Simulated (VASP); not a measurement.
Input of a VASP 6.6.1 run:

Contents of INCAR:

```
  PREC = Accurate
  ENCUT = 600
  EDIFF = 1E-6
  ISMEAR = 0
  SIGMA = 0.1
  LREAL = F
  LASPH = T
  NELM = 200
  ALGO = Normal
  ISIF = 2
  LWAVE = F
  LCHARG = T
  ISPIN = 2
  MAGMOM = 0 0 1 1 1
  LORBIT = 11
  GGA = PE
  LELF = T
  LVHAR = T
  NBANDS = 22
  GGA_COMPAT = F
```

The input KPOINTS:

```
Automatic mesh
0
Gamma
  6 6 2
```

File POSCAR:

```
Si2C3
1.0
    2.5676600600      0.0000000000      0.0000000000
   -1.2838300300      2.2236588400      0.0000000000
    0.0000000000      0.0000000000     12.0559103100
Si C
2 3
Direct
    0.0000000000      0.0000000000      0.9000000000
    0.0000000000      0.0000000000      0.1000000000
    0.0000000000      0.0000000000      0.3000000000
    0.0000000000      0.0000000000      0.5000000000
    0.0000000000      0.0000000000      0.7000000000
```

Potentials or basis: VASP PAW PBE potentials, release 64 (Si, C).

Launch:

```bash
$ cat potpaw_PBE.64/Si/POTCAR potpaw_PBE.64/C/POTCAR > POTCAR
$ mpirun -np 1 vasp_std > vasp.out
```

Task: What does it give for the net moment?

Result: 0.00 μB per cell.

Task: What does it give for the largest force?

Result: 2.285 eV/Å.

Stress tensor (GPa, compression positive):
```
-18.98   0.00   0.00
  0.00 -18.98   0.00
  0.00   0.00 -20.60
```

Caveat: the k points lie up to 0.47 Å⁻¹ apart, too coarse for converged energies and pressures of a metal; forces of over 1 eV/Å act on the atoms, so gaps and moduli don't describe the material at rest.

Run time: the PBE single point behind this (5 atoms in its input) took 60 s (wall time) on one MPI rank of Intel Xeon 8481C. The host was shared with other jobs.
